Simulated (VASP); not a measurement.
Input of a VASP 6.6.1 run:

The input POSCAR:

```
Li3SeF
1.0
    3.9965616007      0.0000000000      0.0000000000
    0.0000000000      3.9965616007      0.0000000000
    0.0000000000      0.0000000000      3.9965616007
Li Se F
3 1 1
Direct
    0.5000000000      0.0000000000      0.0000000000
    0.0000000000      0.5000000000      0.0000000000
    0.0000000000      0.0000000000      0.5000000000
    0.5000000000      0.5000000000      0.5000000000
    0.0000000000      0.0000000000      0.0000000000
```

INCAR.step1

```
ALGO     = Normal         # electronic algorithm
EDIFF    = 1E-4           # SCF threshold, eV
ENCUT    = 520            # plane-wave cutoff, eV
GGA      = PE             # functional
ISMEAR   = 0              # smearing method
LASPH    = T              # aspherical terms in the spheres
LCHARG   = F              # write CHGCAR
LREAL    = F              # projectors in reciprocal space
LWAVE    = T              # write WAVECAR
NBANDS   = 19             # bands
NELM     = 100            # most SCF steps
PREC     = Accurate       # precision mode
SIGMA    = 0.02           # smearing width, eV
```

File INCAR.step2:

```
ALGO     = Normal         # electronic algorithm
EDIFF    = 1E-6           # SCF threshold, eV
ENCUT    = 520            # plane-wave cutoff, eV
ISIF     = 2              # what is computed and relaxed
ISMEAR   = 0              # smearing method
ISTART   = 1            
LASPH    = T              # aspherical terms in the spheres
LCHARG   = T              # write CHGCAR
LELF     = T              # ELF
LMIXTAU  = T            
LREAL    = F              # projectors in reciprocal space
LVHAR    = T            
LWAVE    = F              # write WAVECAR
METAGGA  = R2SCAN         # meta-GGA
NBANDS   = 19             # bands
NELM     = 100            # most SCF steps
PREC     = Accurate       # precision mode
SIGMA    = 0.02           # smearing width, eV
```

KPOINTS

```
k-points
0
Gamma
  6 6 6
```

Potentials or basis: VASP PAW PBE potentials, release 64 (Li_sv, Se, F).

The run is started by

```bash
$ cat potpaw_PBE.64/Li_sv/POTCAR potpaw_PBE.64/Se/POTCAR potpaw_PBE.64/F/POTCAR > POTCAR
$ cp INCAR.step1 INCAR
$ mpirun -np 1 vasp_std > vasp.out
$ cp INCAR.step2 INCAR
$ mpirun -np 1 vasp_std > vasp.out
```

Task: Predict the band gap on the k mesh.

Result: 4.74 eV (least direct gap 4.81 eV).

 A k mesh can miss the band edges.

The r2SCAN single point behind this (5 atoms in its input) took 1.8 min of wall time on one MPI rank of Intel Xeon Platinum 8259CL (Skylake/Cascade Lake). The host was shared, so the time is rough.
